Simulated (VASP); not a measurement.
# Sb7S (Pm-3m) in VASP: single point with PBE

Aim: the single point of Sb7S with PBE.

Program: VASP 6.6.1. These are calculated values, not measurements. Logs are shortened: lines on timing, memory, paths and dates and some standing lists are left out, and cuts for length are marked.

## 1. The cell of the first run

It takes space group Pm-3m (No. 221, cubic). The conventional cell has a = 6.138 Å, b = 6.138 Å, c = 6.138 Å, α = 90.00°, β = 90.00°, γ = 90.00°. Sb (site symmetry 4/mmm) has 4 Sb at 3.07 Å and 2 S at 3.07 Å within 4.0 Å. Sb (site symmetry 4/mmm) has 6 Sb at 3.07 Å within 4.0 Å. Within 4.0 Å of Sb (site symmetry m-3m) lie 6 Sb at 3.07 Å. S (site symmetry m-3m) has 6 Sb at 3.07 Å within 4.0 Å.

## 2. Single point, PBE

File INCAR:

```
ALGO     = Normal         # electronic algorithm
EDIFF    = 1E-6           # SCF threshold, eV
ENCUT    = 500            # plane-wave cutoff, eV
GGA      = PE             # functional
GGA_COMPAT= False        
ISIF     = 2              # what is computed and relaxed
ISMEAR   = 0              # smearing method
LASPH    = True           # aspherical terms in the spheres
LCHARG   = True           # write CHGCAR
LELF     = True           # ELF
LREAL    = False          # projectors in reciprocal space
LVHAR    = True         
LWAVE    = False          # write WAVECAR
NBANDS   = 30             # bands
NELM     = 120            # most SCF steps
PREC     = Accurate       # precision mode
SIGMA    = 0.2            # smearing width, eV
```

File KPOINTS:

```
k-points
0
Gamma
  4 4 4
```

File POSCAR:

```
Sb7S
1.0
    6.1378721957      0.0000000000      0.0000000000
    0.0000000000      6.1378721957      0.0000000000
    0.0000000000      0.0000000000      6.1378721957
Sb S
7 1
Direct
    0.5000000000      0.0000000000      0.0000000000
    0.0000000000      0.5000000000      0.0000000000
    0.0000000000      1.0000000000      0.5000000000
    0.5000000000      0.0000000000      0.5000000000
    0.5000000000      0.5000000000      0.5000000000
    1.0000000000      0.5000000000      0.5000000000
    0.5000000000      0.5000000000      1.0000000000
    0.0000000000      1.0000000000      0.0000000000
```

Potentials or basis: VASP PAW PBE potentials, release 64 (Sb, S).

On the command line:

```
$ cat potpaw_PBE.64/Sb/POTCAR potpaw_PBE.64/S/POTCAR > POTCAR
$ mpirun -np 1 vasp_std > vasp.out
```

OUTCAR:

```text
EDIFF = 1E-6
   ENCUT = 500
   GGA = PE
   ISIF = 2
   ISMEAR = 0
   LASPH = True
   LREAL = False
   NELM = 120
   PREC = Accurate

 ion  position               nearest neighbor table
   1  0.500  0.000  0.000-   4 3.07   7 3.07   8 3.07   4 3.07   7 3.07   8 3.07
   2  0.000  0.500  0.000-   6 3.07   7 3.07   8 3.07   6 3.07   8 3.07   7 3.07
   3  0.000  0.000  0.500-   4 3.07   6 3.07   8 3.07   8 3.07   6 3.07   4 3.07
   4  0.500  0.000  0.500-   1 3.07   3 3.07   5 3.07   1 3.07   5 3.07   3 3.07
   5  0.500  0.500  0.500-   4 3.07   6 3.07   7 3.07   7 3.07   4 3.07   6 3.07
   6  0.000  0.500  0.500-   2 3.07   3 3.07   5 3.07   2 3.07   3 3.07   5 3.07
   7  0.500  0.500  0.000-   1 3.07   2 3.07   5 3.07   5 3.07   1 3.07   2 3.07
   8  0.000  0.000  0.000-   1 3.07   2 3.07   3 3.07   3 3.07   2 3.07   1 3.07

  LATTYP: Found a simple cubic cell.
 ALAT       =     6.1378721957

  Lattice vectors:

 A1 = (   6.1378721957,   0.0000000000,   0.0000000000)
 A2 = (   0.0000000000,   6.1378721957,   0.0000000000)
 A3 = (   0.0000000000,   0.0000000000,   6.1378721957)

Analysis of symmetry for initial positions (statically):
=====================================================================
 Subroutine PRICEL returns:
 Original cell was already a primitive cell.

 Routine SETGRP: Setting up the symmetry group for a
 simple cubic supercell.

 Subroutine GETGRP returns: Found 48 space group operations
 (whereof 48 operations were pure point group operations)
 out of a pool of 48 trial point group operations.

The static configuration has the point symmetry O_h .

Analysis of symmetry for dynamics (positions and initial velocities):
=====================================================================
 Subroutine PRICEL returns:
 Original cell was already a primitive cell.

 Routine SETGRP: Setting up the symmetry group for a
 simple cubic supercell.

 Subroutine GETGRP returns: Found 48 space group operations
 (whereof 48 operations were pure point group operations)
 out of a pool of 48 trial point group operations.

The dynamic configuration has the point symmetry O_h .

 Subroutine INISYM returns: Found 48 space group operations
 (whereof 48 operations are pure point group operations),
 and found     1 'primitive' translations

[... 94 lines left out ...]
   NSW    =      0    number of steps for IOM
   IBRION =     -1    ionic relax: 0-MD 1-quasi-New 2-CG
   NFREE  =      0    steps in history (QN), initial steepest desc. (CG)
   ISIF   =      2    stress and relaxation
   ISYM   =      2    0-nonsym 1-usesym 2-fastsym
   POTIM  = 0.5000    time-step for ionic-motion
   TEBEG  =    0.0;   TEEND  =   0.0 temperature during run
   PSTRESS=    0.0 pullay stress
   NELECT =      41.0000    total number of electrons
   NUPDOWN=      -1.0000    fix difference up-down
   EMIN   =  10.00;   EMAX   =-10.00  energy-range for DOS
   EFERMI =   0.00;   METHOD = LEGACY
   ISMEAR =     0;   SIGMA  =   0.20  broadening in eV -4-tet -1-fermi 0-gaus
   EFERMI_NEDOS =   21; number of points for ismear=-14 and -15
   IALGO  =     38    algorithm
   IMIX   =      4    mixing-type and parameters
     AMIX     =   0.40;   BMIX     =  1.00
     AMIX_MAG =   1.60;   BMIX_MAG =  1.00
  volume/ion in A,a.u.               =      28.90       195.06
  Fermi-wavevector in a.u.,A,eV,Ry     =   0.919711  1.738003 11.508749  0.845869
  Thomas-Fermi vector in A             =   2.044936
   LORBIT       =      0    0 simple, 1 ext, 2 COOP (PROOUT), +10 PAW based schemes
   GGA     = PE    functional components
   LHFCALC =     F    Hartree Fock is set to
   AEXX    =    0.0000 exact exchange contribution
   IVDW    =     0    specifies the selected vdW correction
   LEPSILON=     F    determine dielectric tensor
   LRPA    =     F    only Hartree local field effects (RPA)
 non-spin polarized calculation
 Gauss-broadening in eV      SIGMA  =   0.20
  energy-cutoff  :      500.00
  volume of cell :      231.23
 maximum number of plane-waves:      5904
 NGX is ok and might be reduce to    48

 number of electron      40.9999993 magnetization

 Free energy of the ion-electron system (eV)
  ---------------------------------------------------
  ext. energy  EPLUGINS =         0.00000000
  ---------------------------------------------------
  free energy    TOTEN  =       -32.46296233 eV

  energy without entropy =      -32.37025771  energy(sigma->0) =      -32.41661002

 E-fermi :   6.8870     XC(G=0):  -9.5881

 val. band max:        6.8586461270   @ k =   0.5000   0.2500   0.2500
 cond. band min:       6.9341025860   @ k =   0.5000   0.0000   0.0000
 fundamental gap:      0.0754564590
 Fermi energy:         6.8870188299

 k-point     1 :       0.0000    0.0000    0.0000
  band No.  band energies     occupation
      1      -6.3191      2.00000
      2      -4.7529      2.00000
      3      -3.1905      2.00000
      4      -3.1905      2.00000
      5      -1.6068      2.00000
      6      -0.4828      2.00000
[... 319 lines left out ...]
     29       7.2813      0.00530
     30       7.3048      0.00313

------------------------ aborting loop because EDIFF is reached ----------------------------------------

  FORCE on cell =-STRESS in cart. coord.  units (eV):
  Direction    XX          YY          ZZ          XY          YZ          ZX
  --------------------------------------------------------------------------------------
  -------------------------------------------------------------------------------------
  Total       -0.3162342     -0.3162342     -0.3162342      0.0000000     -0.0000000      0.0000000
  in kB       -2.1911185     -2.1911185     -2.1911185      0.0000000     -0.0000000      0.0000000
  external PRESSURE =      -2.1911185 kB  Pullay stress =       0.0000000 kB

 VOLUME and BASIS-vectors are now :
 -----------------------------------------------------------------------------
  energy-cutoff  :      500.00
  volume of cell :      231.23
      direct lattice vectors                 reciprocal lattice vectors
     6.137872196  0.000000000  0.000000000     0.162922910  0.000000000  0.000000000
     0.000000000  6.137872196  0.000000000     0.000000000  0.162922910  0.000000000
     0.000000000  0.000000000  6.137872196     0.000000000  0.000000000  0.162922910

 POSITION                                       TOTAL-FORCE (eV/Angst)
 -----------------------------------------------------------------------------------
      3.06894      0.00000      0.00000         0.000000      0.000000      0.000000
      0.00000      3.06894      0.00000         0.000000      0.000000      0.000000
      0.00000      0.00000      3.06894         0.000000      0.000000      0.000000
      3.06894      0.00000      3.06894         0.000000      0.000000      0.000000
      3.06894      3.06894      3.06894         0.000000      0.000000      0.000000
      0.00000      3.06894      3.06894         0.000000      0.000000      0.000000
      3.06894      3.06894      0.00000         0.000000      0.000000      0.000000
      0.00000      0.00000      0.00000         0.000000      0.000000      0.000000
 -----------------------------------------------------------------------------------
    total drift:                               -0.000000      0.000000      0.000000

  FREE ENERGIE OF THE ION-ELECTRON SYSTEM (eV)
  ---------------------------------------------------
  free  energy   TOTEN  =       -32.4629623267 eV

  energy  without entropy=      -32.3702577110  energy(sigma->0) =      -32.41661002
```

OSZICAR:

```text
N       E                     dE             d eps       ncg     rms          rms(c)
DAV:   1     0.193430171674E+03    0.19343E+03   -0.13097E+04   600   0.103E+03
DAV:   2    -0.132508316831E+02   -0.20668E+03   -0.19969E+03   722   0.178E+02
DAV:   3    -0.321515176476E+02   -0.18901E+02   -0.17924E+02   736   0.535E+01
DAV:   4    -0.326978120898E+02   -0.54629E+00   -0.53745E+00   762   0.906E+00
DAV:   5    -0.327060857755E+02   -0.82737E-02   -0.82576E-02   814   0.133E+00    0.751E+00
DAV:   6    -0.324435671969E+02    0.26252E+00   -0.64074E-01   768   0.337E+00    0.483E+00
DAV:   7    -0.324596852715E+02   -0.16118E-01   -0.16803E-01   700   0.162E+00    0.187E+00
DAV:   8    -0.324624868728E+02   -0.28016E-02   -0.17172E-02   734   0.577E-01    0.317E-01
DAV:   9    -0.324626766819E+02   -0.18981E-03   -0.21528E-03   714   0.227E-01    0.124E-01
DAV:  10    -0.324629218330E+02   -0.24515E-03   -0.53733E-04   720   0.105E-01    0.491E-02
DAV:  11    -0.324629590892E+02   -0.37256E-04   -0.79058E-05   692   0.414E-02    0.168E-02
DAV:  12    -0.324629620829E+02   -0.29937E-05   -0.93753E-06   752   0.142E-02    0.530E-03
DAV:  13    -0.324629623267E+02   -0.24376E-06   -0.20396E-06   556   0.755E-03
   1 F= -.32462962E+02 E0= -.32416610E+02  d E =-.927046E-01
```

stdout:

```text
POSCAR found type information on POSCAR SbS
 POSCAR found :  2 types and       8 ions
 scaLAPACK will be used
 LDA part: xc-table for (Slater+PW92), standard interpolation
 POSCAR, INCAR and KPOINTS ok, starting setup
 FFT: planning ... GRIDC
 FFT: planning ... GRID_SOFT
 FFT: planning ... GRID
 WAVECAR not read
 entering main loop
```

Wall time 79 s (1 thread of Intel Xeon 8481C, shared host); peak memory 0.33 GiB.

What came out:

```
Free energy            : -32.4630 eV
Pressure               : -0.2 GPa
Band gap on the k mesh : zero (an odd number of electrons rules out a gap without spin polarisation)
```

Caveat: spin-orbit coupling is left out, which moves the levels of the heavy elements; an odd number of electrons without spin polarisation forces a metal; a magnetic or distorted state may lie lower.

The gap in the log of VASP goes by the Fermi energy; the results here count the filled bands.